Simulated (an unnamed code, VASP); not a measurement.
# One calculation of Mg3ZrN, two programs

```
CELL_PARAMETERS angstrom
5.85800 0.00000 0.00000
0.00000 5.85800 0.00000
0.00000 0.00000 5.85800
ATOMIC_POSITIONS crystal
Mg 0.00000 0.50000 0.50000
Mg 0.50000 0.00000 0.50000
Mg 0.50000 0.50000 0.00000
Zr 0.50000 0.50000 0.50000
N 0.00000 0.00000 0.00000
```

Change from the starting cell: species swapped into the Yb3SnC type (Pm-3m, No. 221).

Alike in both runs: task relaxation of cell and atoms; functional PBE; k mesh 6 × 6 × 6; occupations gaussian, width 0.1 eV; collinear spin.

|  | VASP | unnamed code |
| --- | --- | --- |
| version | VASP 6.6.1 | unnamed code |
| potentials or method | VASP PAW PBE potentials, release 64 (Mg, Zr_sv, N) | scalar-relativistic, plane waves, PAW |
| plane-wave cutoff (eV) | 600 | 420 |
| valence electrons in the cell | 23 | 47 |

|  | VASP | unnamed code | unnamed code less VASP |
| --- | --- | --- | --- |
| gap on the k mesh at the Fermi level, each at its own relaxed structure (eV) | none | none | - |
| net moment per atom (μB) | 0.19 | 0.19 | 0.000 |
| size of the moment on the site where the two differ most (μB) | 1.70 | 2.55 | +0.854 |
| relaxed volume (Å³/atom) | 40.20 | 40.20 | 0.000 |
| relaxed length of the cell vector where the two differ most in proportion (Å) | 5.858 | 5.858 | 0.0000 |

Site moments also hang on the region over which each program counts them. A gap of «none» marks a metal or a gap that the smearing closes. VASP's potentials hold 23 valence electrons a cell and the unnamed code's 47, so a difference there can come from the potentials and not from the codes.

Noted on VASP's run: the relaxation stopped at its first step, so nothing moved.

Time and hardware:

- unnamed code: 41 s of wall time on 1 thread of an Arm Neoverse V1, started by `dft run input.yaml --threads 1 --pin off --max-ram 2560MiB --backend cpu --events-out ev --progress --plain --runs-dir out`.

Each time is that of a single run on a shared host, so it is rough. The unnamed code's time covers its whole relaxation, of 2 steps. The unnamed code was a development build.
